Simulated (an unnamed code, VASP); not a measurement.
# Sn in VASP and in the unnamed code

```
Sn
1.0
     0.00000    3.22937    3.24560
     3.26183    0.00000    3.24560
     3.26183    3.22937    0.00000
Sn
2
Direct
  0.50000 0.50000 0.50000
  0.75000 0.75000 0.75000
```

Change from the starting cell: strain +0.0050 x Voigt [1, -1, 0, 0, 0, 0], atoms carried along.

Alike in both runs: task single point; functional r2SCAN; k mesh 12 × 12 × 12; occupations gaussian, width 0.1 eV; no spin polarisation.

```csv
,VASP,unnamed code
version,VASP 6.6.1,unnamed code
potentials or method,"VASP PAW PBE potentials, release 64 (Sn_d)","scalar-relativistic, plane waves, PAW"
plane-wave cutoff (eV),520,500
valence electrons in the cell,28,28
```

```csv
,VASP,unnamed code,unnamed code less VASP
gap on the k mesh at the Fermi level (eV),0.03,0.03,0.000
least direct gap on the mesh (eV),0.03,0.03,0.000
pressure (GPa),1.6,1.6,+0.04
"traceless stress, the component that is largest in VASP (GPa)",-0.18,-0.18,0.000
```

VASP's potentials were made for PBE, not for r2SCAN. The functional is the same, so the differences come from potentials, cutoffs and numerics.

Cost of the runs:

- unnamed code: 45 s of wall time on 1 thread of an AMD EPYC 7R43 (Zen 3), started by `dft run input.yaml --threads 1 --pin off --max-ram 2560MiB --backend cpu --events-out ev --progress --plain --runs-dir out`.

Each run was timed once on a host shared with other jobs, which can slow it. A time includes anything else that the run computed. The unnamed code was a development build.
